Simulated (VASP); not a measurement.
Runs of VASP 6.6.1 on Al. The structure is that of space group I4/mmm (No. 139), or close to it. The cells are those of the table. 

| cell | gap on the mesh (eV) | pressure (GPa) |
| --- | --- | --- |
| a = 2.915, b = 2.915, c = 2.773 Å, angles 61.6, 61.6, 56.8°, 1 atom | none | -3.0 |
| a = 2.789, b = 2.789, c = 3.109 Å, angles 56.1, 56.1, 67.8°, 1 atom | none | (a) |
| a = 2.828, b = 2.828, c = 2.943 Å, angles 58.6, 58.6, 62.7°, 1 atom | none | -3.2 |
| a = 3.123, b = 3.123, c = 2.550 Å, angles 65.9, 65.9, 48.2°, 1 atom | none | (b) |
| a = 2.975, b = 2.975, c = 2.694 Å, angles 63.1, 63.1, 53.8°, 1 atom | none | -0.9 |
| a = 2.804, b = 2.804, c = 3.022 Å, angles 57.4, 57.4, 65.2°, 1 atom | none | -2.6 |
| a = 3.042, b = 3.042, c = 2.623 Å, angles 64.5, 64.5, 51.1°, 1 atom | none | 2.1 |

Alike in all rows: task single point; level r2SCAN; potentials or basis VASP PAW PBE potentials, release 64 (Al); no spin polarisation; k mesh 22 × 22 × 22; cutoff (eV) 520; smearing gaussian 0.2 eV.

Q: Estimate the missing entries.

A: (a) -2.2; (b) 6.3.

Caveats: the PAW data sets were made with another functional, which shifts forces and pressure a little; the stress differs along the axes, from -7 to -1 GPa (at least some runs); the stress differs along the axes, from -5 to 0 GPa (at least some runs); the stress differs along the axes, from -15 to 17 GPa (at least some runs); the stress differs along the axes, from -10 to 4 GPa (at least some runs); the stress differs along the axes, from -5 to 3 GPa (at least some runs); the stress differs along the axes, from -12 to 9 GPa (at least some runs).

A gap of «none» marks levels without a gap at the run's occupations.

Timing: 7 timed runs behind this (r2SCAN single point) took 3.7 to 5.4 min of wall time each (median 4.3 min), on one MPI rank of AMD EPYC 9R45 (Zen 5). Launch command: `mpirun -np 1 vasp_std > vasp.out`. The hosts were shared with other jobs.
